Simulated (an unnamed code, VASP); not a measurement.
**BiO: VASP beside the unnamed code**

```
CELL_PARAMETERS angstrom
3.46415 0.00000 0.00000
0.00000 3.46415 0.00000
0.00000 0.00000 3.46415
ATOMIC_POSITIONS crystal
Bi 0.50000 0.50000 0.50000
O 0.00000 0.00000 0.00000
```

Alike in both runs: task relaxation of cell and atoms; functional PBE; k mesh 6 × 6 × 6; occupations gaussian, width 0.2 eV; no spin polarisation.

```csv
,VASP,unnamed code
version,VASP 6.6.1,unnamed code
potentials or method,"VASP PAW PBE potentials, release 64 (Bi_d, O), cutoff 600 eV","scalar-relativistic, plane waves, PAW"
valence electrons in the cell,21,21
```

|  | VASP | unnamed code | unnamed code less VASP |
| --- | --- | --- | --- |
| gap on the k mesh at the Fermi level, each at its own relaxed structure (eV) | none | none | - |
| relaxed volume (Å³/atom) | 16.72 | 16.86 | +0.140 |
| relaxed cell length with the largest relative difference (Å) | 3.222 | 3.231 | +0.0090 |

A gap of «none» marks a metal or a gap that the smearing closes.

Spin-orbit coupling is off throughout. Noted on VASP's run: the volume moved by over 15 %.

How long it took:

|  | VASP | unnamed code |
| --- | --- | --- |
| wall time | not given | 5 s |
| run on | 1 core | 1 thread |
| processor | Intel Xeon 6975P-C | Arm Neoverse V1 |
| launch command | `mpirun -np 1 vasp_std > vasp.out` | `dft run input.yaml --threads 1 --pin off --max-ram 2560MiB --backend cpu --events-out ev --progress --plain --runs-dir out` |

Each time is that of a single run on a host shared with other jobs, which can slow it. The unnamed code's time covers its whole relaxation, of 5 steps. The unnamed code was a development build. These times show the scale of the cost.
